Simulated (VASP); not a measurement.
# ZnO in VASP: notebook

ZnO is run at these levels: PBEsol; tasks: single point, relaxation of shape and atoms at fixed volume.

Program: VASP 6.6.1. These are calculated values, not measurements. Logs are shortened: lines on timing, memory, paths and dates and some standing lists are left out, and cuts for length are marked.

**1. The cell of the first run**

The structure is orthorhombic, space group Cmc2_1 (No. 36). Conventional cell: a = 3.198 Å, b = 5.595 Å, c = 5.214 Å, α = 90.00°, β = 90.00°, γ = 90.00°. Zn (site symmetry m) has 4 O at 1.96 to 1.98 Å within 2.6 Å. O (site symmetry m) has 4 Zn at 1.96 to 1.98 Å within 2.6 Å.

**2. Single point, PBEsol**

INCAR

```
SYSTEM = ZnO
PREC = Accurate
ENCUT = 520
EDIFF = 1E-6
ISMEAR = 0
SIGMA = 0.05
LREAL = .False.
LASPH = .True.
NELM = 100
ALGO = Normal
ISIF = 2
LWAVE = .False.
LCHARG = .False.
GGA = PS
NBANDS = 26
```

KPOINTS

```
regular mesh
0
Gamma
  12 12 6
  0 0 0
```

POSCAR

```
ZnO
1.0
    3.1977268427      0.0000000000      0.0000000000
   -1.5988634213      2.7972855355      0.0000000000
    0.0000000000      0.0000000000      5.2143701360
Zn O
2 2
Direct
    0.3333333333      0.6666666667      0.0015876069
    0.6666666667      0.3333333333      0.5015876069
    0.3333333333      0.6666666667      0.3805123931
    0.6666666667      0.3333333333      0.8805123931
```

Potentials or basis: VASP PAW PBE potentials, release 64 (Zn, O).

Command:

```sh
$ cat potpaw_PBE.64/Zn/POTCAR potpaw_PBE.64/O/POTCAR > POTCAR
$ mpirun -np 1 vasp_std > vasp.out
```

OUTCAR:

```text
SYSTEM = ZnO
   PREC = Accurate
   ENCUT = 520
   EDIFF = 1E-6
   ISMEAR = 0
   LREAL = .False.
   LASPH = .True.
   NELM = 100
   ISIF = 2
   GGA = PS

 ion  position               nearest neighbor table
   1  0.333  0.667  0.002-   4 1.96   4 1.96   4 1.97   3 1.98
   2  0.667  0.333  0.502-   3 1.96   3 1.96   3 1.97   4 1.98
   3  0.333  0.667  0.381-   2 1.96   2 1.96   2 1.97   1 1.98
   4  0.667  0.333  0.881-   1 1.96   1 1.96   1 1.97   2 1.98

  LATTYP: Found a base centered orthorhombic cell.
 ALAT       =     3.1977268427
 B/A-ratio  =     1.7495462703
 C/A-ratio  =     1.6306490180

  Lattice vectors:

 A1 = (   1.5988634213,  -2.7972855355,   0.0000000000)
 A2 = (   1.5988634214,   2.7972855355,   0.0000000000)
 A3 = (   0.0000000000,   0.0000000000,   5.2143701360)

Analysis of symmetry for initial positions (statically):
=====================================================================
 Subroutine PRICEL returns:
 Original cell was already a primitive cell.

 Routine SETGRP: Setting up the symmetry group for a
 base centered orthorhombic supercell.

 Subroutine GETGRP returns: Found  4 space group operations
 (whereof  2 operations were pure point group operations)
 out of a pool of  8 trial point group operations.

The static configuration has the point symmetry C_1h.
 The point group associated with its full space group is C_2v.

Analysis of symmetry for dynamics (positions and initial velocities):
=====================================================================
 Subroutine PRICEL returns:
 Original cell was already a primitive cell.

 Routine SETGRP: Setting up the symmetry group for a
 base centered orthorhombic supercell.

 Subroutine GETGRP returns: Found  4 space group operations
 (whereof  2 operations were pure point group operations)
 out of a pool of  8 trial point group operations.

The dynamic configuration has the point symmetry C_1h.
 The point group associated with its full space group is C_2v.

 Subroutine INISYM returns: Found  4 space group operations
 (whereof  2 operations are pure point group operations),
 and found     1 'primitive' translations

----------------------------------------------------------------------------------------

                                     Primitive cell

  volume of cell :      46.6423

  direct lattice vectors                    reciprocal lattice vectors
     3.197726843  0.000000000  0.000000000     0.312722146  0.178744713  0.000000000
    -1.598863421  2.797285535  0.000000000     0.000000000  0.357489426  0.000000000
     0.000000000  0.000000000  5.214370136     0.000000000  0.000000000  0.191777717

  length of vectors
     3.197726843  3.221982403  5.214370136     0.360201073  0.357489426  0.191777717

  position of ions in fractional coordinates (direct lattice)
     0.333333333  0.666666667  0.001587607
     0.666666667  0.333333333  0.501587607
     0.333333333  0.666666667  0.380512393
     0.666666667  0.333333333  0.880512393

  ion indices of the primitive-cell ions
   primitive index   ion index
                 1           1
                 2           2
                 3           3
                 4           4

----------------------------------------------------------------------------------------

 KPOINTS: regular mesh

Automatic generation of k-mesh.
 Grid dimensions read from file:
 generate k-points for:   12   12    6

 Generating k-lattice:

  Cartesian coordinates                     Fractional coordinates (reciprocal lattice)
     0.026060179  0.014895393  0.000000000     0.083333333  0.000000000  0.000000000
     0.000000000  0.029790785  0.000000000     0.000000000  0.083333333  0.000000000
     0.000000000  0.000000000  0.031962953     0.000000000  0.000000000  0.166666667

  Length of vectors
     0.030016756  0.029790785  0.031962953

  Shift w.r.t. Gamma in fractional coordinates (k-lattice)
     0.000000000  0.000000000  0.000000000

 Subroutine IBZKPT returns following result:
 ===========================================

 Found    172 irreducible k-points:

 Following reciprocal coordinates:
            Coordinates               Weight
  0.000000  0.000000  0.000000      1.000000
  0.083333  0.000000  0.000000      4.000000
  0.166667  0.000000  0.000000      4.000000
  0.250000  0.000000  0.000000      4.000000
  0.333333  0.000000  0.000000      4.000000
  0.416667  0.000000  0.000000      4.000000
[... 16 lines left out ...]
  0.333333  0.166667  0.000000      4.000000
  0.416667  0.166667  0.000000      4.000000
 [... further k-points ...]
   k-points           NKPTS =    172   k-points in BZ     NKDIM =    172   number of bands    NBANDS=     26
   number of dos      NEDOS =    301   number of ions     NIONS =      4
   total plane-waves  NPLWV =  23040
   dimension x,y,z NGX =    24 NGY =   24 NGZ =   40
   dimension x,y,z NGXF=    48 NGYF=   48 NGZF=   80
   ions per type =               2   2
   NGX,Y,Z   is equivalent  to a cutoff of  12.48, 12.38, 12.75 a.u.
   NGXF,Y,Z  is equivalent  to a cutoff of  24.95, 24.77, 25.51 a.u.
 SYSTEM =  ZnO
   PREC   = accura    normal or accurate (medium, high low for compatibility)
   ISTART =      0    job   : 0-new  1-cont  2-samecut
   ICHARG =      2    charge: 1-file 2-atom 10-const
   ISPIN  =      1    spin polarized calculation?
   LNONCOLLINEAR =      F non collinear calculations
   LSORBIT =      F    spin-orbit coupling
   LASPH  =      T    aspherical Exc in radial PAW
   ENCUT  =  520.0 eV  38.22 Ry    6.18 a.u.   5.95  5.99  9.70*2*pi/ulx,y,z
   NELM   =    100;   NELMIN=  2; NELMDL= -5     # of ELM steps
   EDIFF  = 0.1E-05   stopping-criterion for ELM
   LREAL  =      F    real-space projection
   EDIFFG = 0.1E-04   stopping-criterion for IOM
   NSW    =      0    number of steps for IOM
   IBRION =     -1    ionic relax: 0-MD 1-quasi-New 2-CG
   NFREE  =      0    steps in history (QN), initial steepest desc. (CG)
   ISIF   =      2    stress and relaxation
   ISYM   =      2    0-nonsym 1-usesym 2-fastsym
   POTIM  = 0.5000    time-step for ionic-motion
   TEBEG  =    0.0;   TEEND  =   0.0 temperature during run
   PSTRESS=    0.0 pullay stress
   NELECT =      36.0000    total number of electrons
   NUPDOWN=      -1.0000    fix difference up-down
   EMIN   =  10.00;   EMAX   =-10.00  energy-range for DOS
   EFERMI =   0.00;   METHOD = LEGACY
   ISMEAR =     0;   SIGMA  =   0.05  broadening in eV -4-tet -1-fermi 0-gaus
   EFERMI_NEDOS =   21; number of points for ismear=-14 and -15
   IALGO  =     38    algorithm
   IMIX   =      4    mixing-type and parameters
     AMIX     =   0.40;   BMIX     =  1.00
     AMIX_MAG =   1.60;   BMIX_MAG =  1.00
  volume/ion in A,a.u.               =      11.66        78.69
  Fermi-wavevector in a.u.,A,eV,Ry     =   1.501697  2.837796 30.682417  2.255094
  Thomas-Fermi vector in A             =   2.613034
   LORBIT       =      0    0 simple, 1 ext, 2 COOP (PROOUT), +10 PAW based schemes
   GGA     = PS    functional components
   LHFCALC =     F    Hartree Fock is set to
   AEXX    =    0.0000 exact exchange contribution
   IVDW    =     0    specifies the selected vdW correction
   LEPSILON=     F    determine dielectric tensor
   LRPA    =     F    only Hartree local field effects (RPA)
 non-spin polarized calculation
 Gauss-broadening in eV      SIGMA  =   0.05
  energy-cutoff  :      520.00
  volume of cell :       46.64
 maximum number of plane-waves:      1276
   NGX = 11   NGY = 11   NGZ = 19

 number of electron      36.0000010 magnetization

 Free energy of the ion-electron system (eV)
  ---------------------------------------------------
  ext. energy  EPLUGINS =         0.00000000
  ---------------------------------------------------
  free energy    TOTEN  =       -19.40297098 eV

  energy without entropy =      -19.40297098  energy(sigma->0) =      -19.40297098

 E-fermi :   1.5179     XC(G=0): -11.2959

 val. band max:        1.2624143377   @ k =   0.0000   0.0000   0.0000
 cond. band min:       1.9425095643   @ k =   0.0000   0.0000   0.0000
 fundamental gap:      0.6800952266
 Fermi energy:         1.5179147202

 k-point     1 :       0.0000    0.0000    0.0000
  band No.  band energies     occupation
      1     -16.9737      2.00000
      2     -16.2108      2.00000
      3      -4.6630      2.00000
      4      -4.5852      2.00000
      5      -4.5806      2.00000
      6      -4.5374      2.00000
[... 18 lines left out ...]
     25      15.3877      0.00000
     26      15.5527      0.00000

 k-point     2 :       0.0833    0.0000    0.0000
  band No.  band energies     occupation
      1     -16.9322      2.00000
      2     -16.1916      2.00000
      3      -4.6412      2.00000
      4      -4.5946      2.00000
      5      -4.5596      2.00000
      6      -4.5100      2.00000
[... 18 lines left out ...]
     25      15.2675      0.00000
     26      15.5285      0.00000

 k-point     3 :       0.1667    0.0000    0.0000
  band No.  band energies     occupation
      1     -16.8151      2.00000
      2     -16.1404      2.00000
      3      -4.7605      2.00000
      4      -4.4998      2.00000
      5      -4.4787      2.00000
      6      -4.4443      2.00000
[... 18 lines left out ...]
     25      15.2618      0.00000
     26      15.6076      0.00000

 k-point     4 :       0.2500    0.0000    0.0000
  band No.  band energies     occupation
      1     -16.6450      2.00000
      2     -16.0754      2.00000
      3      -4.8855      2.00000
      4      -4.5123      2.00000
      5      -4.4223      2.00000
      6      -4.3174      2.00000
[... 18 lines left out ...]
     25      14.6030      0.00000
     26      15.4365      0.00000
[... 496 lines left out ...]
      1     -16.3905      2.00000
      2     -16.0081      2.00000
      3      -4.7972      2.00000
      4      -4.5978      2.00000
      5      -4.3292      2.00000
      6      -4.1891      2.00000
[... 18 lines left out ...]
     25      13.2496      0.00000
     26      15.9633      0.00000

 k-point    23 :       0.3333    0.1667    0.0000
  band No.  band energies     occupation
      1     -16.2430      2.00000
      2     -15.9966      2.00000
      3      -4.7591      2.00000
      4      -4.5035      2.00000
      5      -4.3289      2.00000
      6      -4.0964      2.00000
[... 18 lines left out ...]
     25      13.2512      0.00000
     26      15.2720      0.00000

 k-point    24 :       0.4167    0.1667    0.0000
  band No.  band energies     occupation
      1     -16.1738      2.00000
      2     -16.0049      2.00000
      3      -4.7417      2.00000
      4      -4.4136      2.00000
      5      -4.3462      2.00000
      6      -4.0652      2.00000
[... 18 lines left out ...]
     25      13.8276      0.00000
     26      14.7389      0.00000

 [... further k-points ...]
[... 5 lines left out ...]
  --------------------------------------------------------------------------------------
  -------------------------------------------------------------------------------------
  Total        1.0506049      0.5026669      0.4159883      0.0000000      0.0000000      0.0000000
  in kB       36.0885951     17.2667602     14.2893249      0.0000000      0.0000000      0.0000000
  external PRESSURE =      22.5482267 kB  Pullay stress =       0.0000000 kB

 VOLUME and BASIS-vectors are now :
 -----------------------------------------------------------------------------
  energy-cutoff  :      520.00
  volume of cell :       46.64
      direct lattice vectors                 reciprocal lattice vectors
     3.197726843  0.000000000  0.000000000     0.312722146  0.178744713  0.000000000
    -1.598863421  2.797285535  0.000000000     0.000000000  0.357489426  0.000000000
     0.000000000  0.000000000  5.214370136     0.000000000  0.000000000  0.191777717

 POSITION                                       TOTAL-FORCE (eV/Angst)
 -----------------------------------------------------------------------------------
     -0.00000      1.86486      0.00828         0.000000      0.078756      0.051520
      1.59886      0.93243      2.61546        -0.000000     -0.078756      0.051520
     -0.00000      1.86486      1.98413         0.000000      0.088529     -0.051520
      1.59886      0.93243      4.59132        -0.000000     -0.088529     -0.051520
 -----------------------------------------------------------------------------------
    total drift:                               -0.000000      0.000001      0.001312

  FREE ENERGIE OF THE ION-ELECTRON SYSTEM (eV)
  ---------------------------------------------------
  free  energy   TOTEN  =       -19.4029709783 eV

  energy  without entropy=      -19.4029709783  energy(sigma->0) =      -19.40297098
```

Run time: 2.2 min. Hardware: 1 thread of AMD EPYC 7R43 (Zen 3), shared host; peak memory 0.25 GiB.

Results:

```
Free energy            : -19.4030 eV
Pressure               : 2.3 GPa
Largest force          : 0.102 eV/Å
Band gap on the k mesh : 0.68 eV, direct
```

Forces on the atoms (eV/Å):
```
Zn   0.000  0.079  0.052
Zn   0.000 -0.079  0.052
O    0.000  0.089 -0.052
O    0.000 -0.089 -0.052
```

Caveat: the PAW data sets were made with another functional, which shifts forces and pressure a little.

**3. Relaxation of shape and atoms at fixed volume, PBEsol (volume scaled by 0.960)**

INCAR

```
SYSTEM = ZnO
ALGO = Normal ; EDIFF = 1E-6
EDIFFG = -0.01 ; ENCUT = 600
GGA = PS ; IBRION = 2
ISIF = 4 ; ISMEAR = 0
LASPH = .True. ; LCHARG = .False.
LREAL = .False. ; LWAVE = .False.
NELM = 100 ; NSW = 60
PREC = Accurate ; SIGMA = 0.05
```

KPOINTS

```
k-points
0
Gamma
  12 12 6
  0 0 0
```

POSCAR

```
ZnO
1.0
    3.1863727475      0.0000000000      0.0000000000
   -1.5931863737      2.7594797452      0.0000000000
    0.0000000000      0.0000000000      5.1438970358
Zn O
2 2
Direct
    0.3333333333      0.6666666667      0.0015876069
    0.6666666667      0.3333333333      0.5015876069
    0.3333333333      0.6666666667      0.3805123931
    0.6666666667      0.3333333333      0.8805123931
```

Potentials or basis: VASP PAW PBE potentials, release 64 (Zn, O).

Command:

```sh
$ cat potpaw_PBE.64/Zn/POTCAR potpaw_PBE.64/O/POTCAR > POTCAR
$ mpirun -np 1 vasp_std > vasp.out
```

Run time: 78 s. Hardware: 1 thread of AMD EPYC 7R43 (Zen 3), shared host; peak memory 0.19 GiB.

It converged, with:

```
Free energy                  : -19.3631 eV
Pressure after relaxing      : 7.3 GPa
Largest force after relaxing : 0.003 eV/Å
Band gap on the k mesh       : 0.75 eV, direct
```

Forces in eV/Å, atoms in the order of the input:
```
Zn   0.000  0.000  0.003
Zn   0.000  0.000  0.003
O    0.000  0.000 -0.003
O    0.000  0.000 -0.003
```

Final structure:
```
Zn O
1.0
     3.18637    0.00000    0.00000
    -1.59319    2.75948    0.00000
     0.00000    0.00000    5.14390
Zn O
2 2
Direct
  0.33333 0.66667 0.00159
  0.66667 0.33333 0.50159
  0.33333 0.66667 0.38051
  0.66667 0.33333 0.88051
```

Levels at points of the mesh, in eV from the valence-band top:
| k point | band 15 | band 16 | band 17 | band 18 | band 19 | band 20 | band 21 | band 22 |
| --- | --- | --- | --- | --- | --- | --- | --- | --- |
| (0.00, 0.00, 0.00) | -0.86 | -0.11 | 0.00 | 0.00 | 0.75 | 5.30 | 8.23 | 13.04 |
| (0.50, 0.00, 0.00) | -3.01 | -2.46 | -1.40 | -0.91 | 5.90 | 6.77 | 7.47 | 8.78 |
| (0.00, 0.00, 0.50) | -0.43 | -0.43 | -0.43 | -0.43 | 3.47 | 3.47 | 10.12 | 10.12 |
| (0.50, 0.00, 0.50) | -1.63 | -1.63 | -1.49 | -1.49 | 5.64 | 5.64 | 8.63 | 8.63 |

Caveat: the relaxation stopped at its first step, so nothing moved; the PAW data sets were made with another functional, which shifts forces and pressure a little.

**4. Relaxation of shape and atoms at fixed volume, PBEsol (volume scaled by 0.980)**

INCAR

```
SYSTEM = ZnO
PREC     = Accurate       ! precision mode
ENCUT    = 600            ! plane-wave cutoff, eV
EDIFF    = 1E-7           ! SCF threshold, eV
ISMEAR   = 0              ! smearing method
SIGMA    = 0.05           ! smearing width, eV
LREAL    = .FALSE.        ! projectors in reciprocal space
LASPH    = .TRUE.         ! aspherical terms in the spheres
NELM     = 80             ! most SCF steps
ALGO     = Normal         ! electronic algorithm
ISIF     = 4              ! what is computed and relaxed
LWAVE    = .FALSE.        ! write WAVECAR
LCHARG   = .FALSE.        ! write CHGCAR
GGA      = PS             ! functional
IBRION   = 2              ! ionic algorithm
NSW      = 60             ! ionic steps
EDIFFG   = -0.01          ! ionic threshold
```

KPOINTS

```
regular mesh
0
G
  12 12 6
  0 0 0
```

POSCAR

```
ZnO
1.0
    3.2083484264      0.0000000000      0.0000000000
   -1.6041742132      2.7785112414      0.0000000000
    0.0000000000      0.0000000000      5.1793733088
Zn O
2 2
Direct
    0.3333333333      0.6666666667      0.0015876069
    0.6666666667      0.3333333333      0.5015876069
    0.3333333333      0.6666666667      0.3805123931
    0.6666666667      0.3333333333      0.8805123931
```

Command:

```sh
$ cat potpaw_PBE.64/Zn/POTCAR potpaw_PBE.64/O/POTCAR > POTCAR
$ mpirun -np 1 vasp_std > vasp.out
```

Wall time 84 s (1 thread of AMD EPYC 7R43 (Zen 3), shared host); peak memory 0.19 GiB.

Results (log left out):

```
Free energy             : -19.3985 eV
Pressure after relaxing : 4.0 GPa
Band gap on the k mesh  : 0.72 eV, direct
```

Final structure:
```cif
data_structure
_symmetry_space_group_name_H-M 'P 1'
_symmetry_Int_Tables_number 1
_cell_length_a 3.2083
_cell_length_b 3.2083
_cell_length_c 5.1794
_cell_angle_alpha 90.000
_cell_angle_beta 90.000
_cell_angle_gamma 120.000
_cell_volume 46.17
loop_
_atom_site_label
_atom_site_type_symbol
_atom_site_fract_x
_atom_site_fract_y
_atom_site_fract_z
_atom_site_occupancy
Zn1 Zn 0.33333 0.66667 0.00159 1
Zn2 Zn 0.66667 0.33333 0.50159 1
O1 O 0.33333 0.66667 0.38051 1
O2 O 0.66667 0.33333 0.88051 1
```

Levels at points of the mesh, in eV from the valence-band top:
```tsv
k point	band 14	band 15	band 16	band 17	band 18	band 19	band 20	band 21	band 22
(0.00, 0.00, 0.00)	-0.84	-0.84	-0.10	0.00	0.00	0.72	5.23	8.17	12.94
(0.50, 0.00, 0.00)	-3.68	-2.94	-2.39	-1.36	-0.89	5.81	6.75	7.45	8.65
(0.00, 0.00, 0.50)	-2.29	-0.41	-0.41	-0.41	-0.41	3.43	3.43	10.04	10.04
(0.50, 0.00, 0.50)	-3.83	-1.59	-1.59	-1.45	-1.45	5.61	5.61	8.52	8.52
```

Caveat: the relaxation stopped at its first step, so nothing moved; the PAW data sets were made with another functional, which shifts forces and pressure a little.

**5. Summary**

```tsv
task	cell	cutoff (eV)	gap on the mesh (eV)	pressure (GPa)
single point	a = 3.198, b = 3.222, c = 5.214 Å, angles 90.0, 90.0, 119.8°, 4 atoms	520	0.68	2.3
relaxation of shape and atoms at fixed volume	relaxed from a = 3.186, b = 3.186, c = 5.144 Å, angles 90.0, 90.0, 120.0°, 4 atoms	600	0.75	7.3
relaxation of shape and atoms at fixed volume	relaxed from a = 3.208, b = 3.208, c = 5.179 Å, angles 90.0, 90.0, 120.0°, 4 atoms	600	0.72	4.0
```

Alike in all rows: level PBEsol; potentials or basis VASP PAW PBE potentials, release 64 (Zn, O); no spin polarisation; k mesh 12 × 12 × 6; smearing gaussian 0.05 eV.

Caveats: the PAW data sets were made with another functional, which shifts forces and pressure a little; the relaxation stopped at its first step, so nothing moved (some runs).

Absolute energies hang on the potentials; compare differences alone.
